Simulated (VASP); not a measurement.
A run of VASP 6.6.1:

INCAR

```
SYSTEM = Ag6HAu6
PREC     = Accurate       ! precision mode
ENCUT    = 520            ! plane-wave cutoff, eV
EDIFF    = 1E-6           ! SCF threshold, eV
ISMEAR   = -1             ! smearing method
SIGMA    = 0.05           ! smearing width, eV
LREAL    = .False.        ! projectors in reciprocal space
LASPH    = .True.         ! aspherical terms in the spheres
NELM     = 60             ! most SCF steps
ALGO     = Normal         ! electronic algorithm
ISIF     = 2              ! what is computed and relaxed
LWAVE    = .False.        ! write WAVECAR
LCHARG   = .False.        ! write CHGCAR
GGA      = CA             ! functional
NBANDS   = 78             ! bands
```

Contents of KPOINTS:

```
regular mesh
0
Gamma
  3 2 3
  0 0 0
```

The input POSCAR:

```
Ag6HAu6
1.0
    5.8703330000      0.0000000000      0.0000000000
   -4.4027500000      7.6257870000      0.0000000000
    0.0000000000      0.0000000000      4.6969050000
Ag Au H
6 6 1
Direct
    0.0439294304     -0.0001180206      0.5256014333
    0.0414710905      0.3952641216      0.4205748253
    0.0323814006      0.6875224813      0.4507223374
    0.5987674126      0.0007868040      0.4934526034
    0.4752098248      0.3074305642      0.4706077726
    0.4770688367      0.6585549793      0.4752704174
    0.3373521482      0.0898005675      0.0182673484
    0.3258306016      0.4414364052     -0.0533968645
    0.2936472648      0.7673175241     -0.0096020677
    0.8689172465      0.1260197800     -0.0146905249
    0.7912105498      0.4026731929     -0.0383656897
    0.7881546941      0.8051627983      0.0374927745
   -0.0580797580      0.6477888774      0.8696790759
```

Potentials or basis: VASP PAW LDA potentials, release 64 (Ag, Au, H).

Launch:

```console
$ cat potpaw_LDA.64/Ag/POTCAR potpaw_LDA.64/Au/POTCAR potpaw_LDA.64/H/POTCAR > POTCAR
$ mpirun -np 1 vasp_std > vasp.out
```

Hardware: 1 thread of AMD EPYC 7R13 Processor (Zen 3), with other jobs on the host.

**Question.** Estimate the wall time of this run.

**Answer.** It took 2.3 min on 1 thread of AMD EPYC 7R13 Processor (Zen 3), on a shared host, peak memory 0.31 GiB. Counts: scf iterations 13, k points 10.
